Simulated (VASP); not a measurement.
# Br (P6/mmm) in VASP: relaxation of cell and atoms with PBE

Aim: the relaxation of cell and atoms of Br with PBE.

Program: VASP 6.6.1. These are calculated values, not measurements. Logs are shortened: lines on timing, memory, paths and dates and some standing lists are left out, and cuts for length are marked.

## 1. The cell of the first run

Symmetry: P6/mmm, No. 191, hexagonal system. The conventional cell has a = 5.925 Å, b = 5.925 Å, c = 3.632 Å, α = 90.00°, β = 90.00°, γ = 120.00°. Br (site symmetry 6/mmm) has 14 Br at 3.63 to 3.87 Å within 4.8 Å. Within 4.5 Å of Br (site symmetry -6m2) lie 11 Br at 3.42 to 3.87 Å.

## 2. Relaxation of cell and atoms, PBE

File INCAR:

```
PREC = Accurate
ENCUT = 600
EDIFF = 1E-6
ISMEAR = 0
SIGMA = 0.1
LREAL = F
LASPH = T
NELM = 80
ALGO = Normal
ISIF = 3
LWAVE = F
LCHARG = F
GGA = PE
IBRION = 2
NSW = 100
EDIFFG = -0.01
```

File KPOINTS:

```
regular mesh
0
Gamma
  9 9 12
```

File POSCAR:

```
Br
1.0
    5.9246750819      0.0000000000      0.0000000000
   -2.9623375410      5.1309191301      0.0000000000
    0.0000000000      0.0000000000      3.6320834198
Br
3
Direct
    0.0000000000      0.0000000000      0.0000000000
    0.3333333333      0.6666666667      0.5000000000
    0.6666666667      0.3333333333      0.5000000000
```

Potentials or basis: VASP PAW PBE potentials, release 64 (Br).

Launch:

```sh
> cat potpaw_PBE.64/Br/POTCAR > POTCAR
> mpirun -np 1 vasp_std > vasp.out
```

OUTCAR:

```text
PREC = Accurate
   ENCUT = 600
   EDIFF = 1E-6
   ISMEAR = 0
   LREAL = F
   LASPH = T
   NELM = 80
   ISIF = 3
   GGA = PE
   IBRION = 2
   NSW = 100
   EDIFFG = -0.01

 ion  position               nearest neighbor table
   1  0.000  0.000  0.000-
   2  0.333  0.667  0.500-
   3  0.667  0.333  0.500-

  LATTYP: Found a hexagonal cell.
 ALAT       =     5.9246750819
 C/A-ratio  =     0.6130434783

  Lattice vectors:

 A1 = (   5.9246750819,   0.0000000000,   0.0000000000)
 A2 = (  -2.9623375410,   5.1309191301,   0.0000000000)
 A3 = (   0.0000000000,   0.0000000000,   3.6320834198)

Analysis of symmetry for initial positions (statically):
=====================================================================
 Subroutine PRICEL returns:
 Original cell was already a primitive cell.

 Routine SETGRP: Setting up the symmetry group for a
 hexagonal supercell.

 Subroutine GETGRP returns: Found 24 space group operations
 (whereof 24 operations were pure point group operations)
 out of a pool of 24 trial point group operations.

The static configuration has the point symmetry D_6h.

Analysis of symmetry for dynamics (positions and initial velocities):
=====================================================================
 Subroutine PRICEL returns:
 Original cell was already a primitive cell.

 Routine SETGRP: Setting up the symmetry group for a
 hexagonal supercell.

 Subroutine GETGRP returns: Found 24 space group operations
 (whereof 24 operations were pure point group operations)
 out of a pool of 24 trial point group operations.

The dynamic configuration has the point symmetry D_6h.

 Subroutine INISYM returns: Found 24 space group operations
 (whereof 24 operations are pure point group operations),
 and found     1 'primitive' translations

----------------------------------------------------------------------------------------

                                     Primitive cell

  volume of cell :     110.4118

  direct lattice vectors                    reciprocal lattice vectors
     5.924675082  0.000000000  0.000000000     0.168785627  0.097448427  0.000000000
    -2.962337541  5.130919130  0.000000000     0.000000000  0.194896855  0.000000000
     0.000000000  0.000000000  3.632083420     0.000000000  0.000000000  0.275324073

  length of vectors
     5.924675082  5.924675082  3.632083420     0.194896855  0.194896855  0.275324073

  position of ions in fractional coordinates (direct lattice)
     0.000000000  0.000000000  0.000000000
     0.333333333  0.666666667  0.500000000
     0.666666667  0.333333333  0.500000000

  ion indices of the primitive-cell ions
   primitive index   ion index
                 1           1
                 2           2
                 3           3

----------------------------------------------------------------------------------------

 KPOINTS: regular mesh

Automatic generation of k-mesh.
 Grid dimensions read from file:
 generate k-points for:    9    9   12

 Generating k-lattice:

  Cartesian coordinates                     Fractional coordinates (reciprocal lattice)
     0.018753959  0.010827603  0.000000000     0.111111111 -0.000000000  0.000000000
     0.000000000  0.021655206  0.000000000     0.000000000  0.111111111  0.000000000
     0.000000000  0.000000000  0.022943673     0.000000000  0.000000000  0.083333333

  Length of vectors
     0.021655206  0.021655206  0.022943673

  Shift w.r.t. Gamma in fractional coordinates (k-lattice)
     0.000000000  0.000000000  0.000000000

 Subroutine IBZKPT returns following result:
 ===========================================

 Found     84 irreducible k-points:

 Following reciprocal coordinates:
            Coordinates               Weight
  0.000000  0.000000  0.000000      1.000000
  0.111111  0.000000  0.000000      6.000000
  0.222222 -0.000000  0.000000      6.000000
  0.333333  0.000000  0.000000      6.000000
  0.444444 -0.000000  0.000000      6.000000
  0.111111  0.111111  0.000000      6.000000
[... 16 lines left out ...]
  0.333333  0.222222  0.083333     24.000000
  0.333333  0.333333  0.083333      4.000000
 [... further k-points ...]
   k-points           NKPTS =     84   k-points in BZ     NKDIM =     84   number of bands    NBANDS=     14
   number of dos      NEDOS =    301   number of ions     NIONS =      3
   total plane-waves  NPLWV =  69120
   dimension x,y,z NGX =    48 NGY =   48 NGZ =   30
   dimension x,y,z NGXF=    96 NGYF=   96 NGZF=   60
   ions per type =               3
   NGX,Y,Z   is equivalent  to a cutoff of  13.47, 13.47, 13.73 a.u.
   NGXF,Y,Z  is equivalent  to a cutoff of  26.94, 26.94, 27.46 a.u.
 SYSTEM =  unknown system
   PREC   = accura    normal or accurate (medium, high low for compatibility)
   ISTART =      0    job   : 0-new  1-cont  2-samecut
   ICHARG =      2    charge: 1-file 2-atom 10-const
   ISPIN  =      1    spin polarized calculation?
   LNONCOLLINEAR =      F non collinear calculations
   LSORBIT =      F    spin-orbit coupling
   LASPH  =      T    aspherical Exc in radial PAW
   ENCUT  =  600.0 eV  44.10 Ry    6.64 a.u.  11.83 11.83  7.25*2*pi/ulx,y,z
   NELM   =     80;   NELMIN=  2; NELMDL= -5     # of ELM steps
   EDIFF  = 0.1E-05   stopping-criterion for ELM
   LREAL  =      F    real-space projection
   EDIFFG = -.1E-01   stopping-criterion for IOM
   NSW    =    100    number of steps for IOM
   IBRION =      2    ionic relax: 0-MD 1-quasi-New 2-CG
   NFREE  =      1    steps in history (QN), initial steepest desc. (CG)
   ISIF   =      3    stress and relaxation
   ISYM   =      2    0-nonsym 1-usesym 2-fastsym
   POTIM  = 0.5000    time-step for ionic-motion
   TEBEG  =    0.0;   TEEND  =   0.0 temperature during run
   PSTRESS=    0.0 pullay stress
   NELECT =      21.0000    total number of electrons
   NUPDOWN=      -1.0000    fix difference up-down
   EMIN   =  10.00;   EMAX   =-10.00  energy-range for DOS
   EFERMI =   0.00;   METHOD = LEGACY
   ISMEAR =     0;   SIGMA  =   0.10  broadening in eV -4-tet -1-fermi 0-gaus
   EFERMI_NEDOS =   21; number of points for ismear=-14 and -15
   IALGO  =     38    algorithm
   IMIX   =      4    mixing-type and parameters
     AMIX     =   0.40;   BMIX     =  1.00
     AMIX_MAG =   1.60;   BMIX_MAG =  1.00
  volume/ion in A,a.u.               =      36.80       248.37
  Fermi-wavevector in a.u.,A,eV,Ry     =   0.941476  1.779132 12.059901  0.886378
  Thomas-Fermi vector in A             =   2.068991
   LORBIT       =      0    0 simple, 1 ext, 2 COOP (PROOUT), +10 PAW based schemes
   GGA     = PE    functional components
   LHFCALC =     F    Hartree Fock is set to
   AEXX    =    0.0000 exact exchange contribution
   IVDW    =     0    specifies the selected vdW correction
   LEPSILON=     F    determine dielectric tensor
   LRPA    =     F    only Hartree local field effects (RPA)
 conjugate gradient relaxation of ions
 non-spin polarized calculation
 Gauss-broadening in eV      SIGMA  =   0.10
  energy-cutoff  :      600.00
  volume of cell :      110.41
 maximum number of plane-waves:      3717
 NGX is ok and might be reduce to    48

--------------------------------------- Ionic step        1  -------------------------------------------

 number of electron      21.0000000 magnetization

 Free energy of the ion-electron system (eV)
  ---------------------------------------------------
  ext. energy  EPLUGINS =         0.00000000
  ---------------------------------------------------
  free energy    TOTEN  =        -2.56229981 eV

  energy without entropy =       -2.51472689  energy(sigma->0) =       -2.53851335

------------------------ aborting loop because EDIFF is reached ----------------------------------------

  FORCE on cell =-STRESS in cart. coord.  units (eV):
  Direction    XX          YY          ZZ          XY          YZ          ZX
  --------------------------------------------------------------------------------------
  -------------------------------------------------------------------------------------
  Total       -2.4378313     -2.4378313     -2.4868354      0.0000000      0.0000000      0.0000000
  in kB      -35.3751835    -35.3751835    -36.0862787      0.0000000      0.0000000      0.0000000
  external PRESSURE =     -35.6122152 kB  Pullay stress =       0.0000000 kB
[... 1331 lines left out ...]
  band No.  band energies     occupation
      1     -15.0661      2.00000
      2     -15.0661      2.00000
      3     -14.6769      2.00000
      4      -3.0508      2.00000
      5      -2.8917      2.00000
      6      -2.8917      2.00000
      7      -1.4502      2.00000
      8      -1.2947      2.00000
      9      -1.2947      2.00000
     10       2.7484      0.00000
     11       2.7484      0.00000
     12       3.1361      0.00000
     13       7.5933      0.00000
     14       7.6096      0.00000

 [... further k-points ...]

[... ionic steps 4 to 28 ...]

--------------------------------------- Ionic step       29  -------------------------------------------

 number of electron      20.9999986 magnetization

------------------------ aborting loop because EDIFF is reached ----------------------------------------

  FORCE on cell =-STRESS in cart. coord.  units (eV):
  Direction    XX          YY          ZZ          XY          YZ          ZX
  --------------------------------------------------------------------------------------
  -------------------------------------------------------------------------------------
  Total        0.0346934      0.0346934      0.1830738     -0.0000000     -0.0000000      0.0000000
  in kB        0.4602322      0.4602322      2.4286006     -0.0000000     -0.0000000      0.0000000
  external PRESSURE =       1.1163550 kB  Pullay stress =       0.0000000 kB
[... 59 lines left out ...]
  energy  without entropy=       -4.6330642673  energy(sigma->0) =       -4.64427048

--------------------------------------- Ionic step       31  -------------------------------------------

 number of electron      20.9999991 magnetization

 Free energy of the ion-electron system (eV)
  ---------------------------------------------------
  ext. energy  EPLUGINS =         0.00000000
  ---------------------------------------------------
  free energy    TOTEN  =        -4.65551528 eV

  energy without entropy =       -4.63315011  energy(sigma->0) =       -4.64433270

 E-fermi :  -1.5622     XC(G=0):  -6.9450

 val. band max:       -1.5686316420   @ k =   0.4444  -0.0000   0.5000
 cond. band min:      -1.5499108817   @ k =   0.4444   0.1111   0.5000
 fundamental gap:      0.0187207603
 Fermi energy:        -1.5621724476

 k-point     1 :       0.0000    0.0000    0.0000
  band No.  band energies     occupation
      1     -17.0123      2.00000
      2     -16.9239      2.00000
      3     -16.8817      2.00000
      4      -4.3593      2.00000
      5      -4.3593      2.00000
      6      -4.3254      2.00000
      7      -4.3254      2.00000
      8      -3.5955      2.00000
      9      -3.5955      2.00000
     10       2.7601      0.00000
     11       2.7980      0.00000
     12       2.8456      0.00000
[... 423 lines left out ...]
  FREE ENERGIE OF THE ION-ELECTRON SYSTEM (eV)
  ---------------------------------------------------
  free  energy   TOTEN  =        -4.6555152820 eV

  energy  without entropy=       -4.6331501130  energy(sigma->0) =       -4.64433270

 reached required accuracy - stopping structural energy minimisation
```

Wall time 83 min (1 thread of Oxide Virtual Turin-like, shared host); peak memory 0.31 GiB.

Results:

* Free energy: -4.6555 eV
* Relaxed volume: 41.30 Å³/atom
* Relaxed cell: a = 7.483 Å, b = 7.483 Å, c = 2.555 Å, α = 90.00°, β = 90.00°, γ = 120.00°
* Space group after relaxing (to 0.1 Å): P6/mmm (No. 191)
* Pressure after relaxing: 0.0 GPa
* Band gap on the k mesh: zero (an odd number of electrons rules out a gap without spin polarisation)

Final structure:
```
Br
1.0
     7.48295    0.00000    0.00000
    -3.74147    6.48042    0.00000
     0.00000    0.00000    2.55485
Br
3
Direct
  0.00000 0.00000 0.00000
  0.33333 0.66667 0.50000
  0.66667 0.33333 0.50000
```

Caveat: a cell axis changed by over 15 % at a fixed basis, so the end point is rough; an odd number of electrons without spin polarisation forces a metal; a magnetic or distorted state may lie lower.
